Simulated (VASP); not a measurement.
A run of VASP 6.6.1 is set up as follows.

The input INCAR:

```
PREC = Accurate ; ENCUT = 600
EDIFF = 1E-6 ; ISMEAR = 0
SIGMA = 0.1 ; LREAL = F
LASPH = T ; NELM = 120
ALGO = Normal ; ISIF = 2
LWAVE = F ; LCHARG = T
GGA = PS ; LELF = T
LVHAR = T ; NBANDS = 11
GGA_COMPAT = F
```

KPOINTS

```
Automatic mesh
0
Gamma
  18 18 4
```

The input POSCAR:

```
C
1.0
    2.5208165609      0.0000000000      0.0000000000
   -1.2604082804      2.1830911800      0.0000000000
    0.0000000000      0.0000000000      8.6202928140
C
2
Direct
    0.3333333300      0.6666666700     -0.0117318521
    0.6666666700      0.3333333300      0.0117318521
```

Potentials or basis: VASP PAW PBE potentials, release 64 (C).

Run with:

```bash
$ cat potpaw_PBE.64/C/POTCAR > POTCAR
$ mpirun -np 1 vasp_std > vasp.out
```

Q: Estimate the band gap on the k mesh.

A: Zero (filled and empty bands touch).

Q: Estimate the largest force.

A: 3.430 eV/Å.

Forces in eV/Å, atoms in the order of the input:
```
C    0.000  0.000  3.430
C    0.000  0.000 -3.430
```

Caveat: the cell differs from its parent crystal (strained and its atoms moved); there is no dipole correction, which matters where the two faces differ; the PAW data sets were made with another functional, which shifts forces and pressure a little.

The PBEsol single point behind this (2 atoms in its input) needed 1.9 min on one MPI rank of Intel Xeon 8259CL. The host was shared with other jobs.
